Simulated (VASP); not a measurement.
Wanted: the native input for a VASP 6.6.1 run.

```
Task                   : single point
Functional             : r2SCAN
Potentials or basis    : VASP PAW PBE potentials, release 64 (Ra_sv, S)
Cutoff                 : 520 eV
k mesh                 : 6 × 6 × 6
Occupations            : gaussian, width 0.05 eV
Spin                   : no spin polarisation
Dipole correction      : no
Further INCAR settings : ALGO = Normal; EDIFF = 1e-07; NBANDS = 15
```

RaS:

```xyz
2
Lattice="3.9407 0.0000 0.0000 0.0000 3.9407 0.0000 0.0000 0.0000 3.9407" Properties=species:S:1:pos:R:3 pbc="T T T"
Ra    0.0000    0.0000    0.0000
S     1.9704    1.9704    1.9704
```

These files were run (other wordings do the same):

POSCAR

```
RaS
1.0
    3.9407398938      0.0000000000      0.0000000000
    0.0000000000      3.9407398938      0.0000000000
    0.0000000000      0.0000000000      3.9407398938
Ra S
1 1
Direct
    0.0000000000      0.0000000000      0.0000000000
    0.5000000000      0.5000000000      0.5000000000
```

INCAR.step1

```
SYSTEM = RaS
PREC = Accurate
ENCUT = 520
ISMEAR = -5
SIGMA = 0.05
LREAL = .FALSE.
LASPH = .TRUE.
NELM = 100
NBANDS = 15
GGA = PE
ALGO = Normal
EDIFF = 1E-4
LWAVE = .TRUE.
LCHARG = .FALSE.
```

INCAR.step2

```
SYSTEM = RaS
PREC = Accurate
ENCUT = 520
EDIFF = 1E-7
ISMEAR = 0
SIGMA = 0.05
LREAL = .FALSE.
LASPH = .TRUE.
NELM = 100
ALGO = Normal
ISIF = 2
LWAVE = .FALSE.
LCHARG = .FALSE.
METAGGA = R2SCAN
LMIXTAU = .TRUE.
LORBIT = 10
NBANDS = 15
ISTART = 1
```

KPOINTS

```
regular mesh
0
G
  6 6 6
  0 0 0
```

Potentials or basis: VASP PAW PBE potentials, release 64 (Ra_sv, S).

Command:

```bash
$ cat potpaw_PBE.64/Ra_sv/POTCAR potpaw_PBE.64/S/POTCAR > POTCAR
$ cp INCAR.step1 INCAR
$ mpirun -np 1 vasp_std > vasp.out
$ cp INCAR.step2 INCAR
$ mpirun -np 1 vasp_std > vasp.out
```

It gave:

| Item | Value |
| --- | --- |
| Pressure | 0.0 GPa |
| Band gap on the k mesh | 2.33 eV |
| Valence electrons inside the program's atomic spheres | Ra 7.54; S 3.75 |

Caveat: the PAW data sets were made with another functional, which shifts forces and pressure a little; spin-orbit coupling is left out, which moves the levels of the heavy elements.

Run time: 60 s on 1 thread of Intel(R) Xeon(R) Platinum 8488C (Sapphire Rapids) (shared host), peak memory 0.18 GiB.
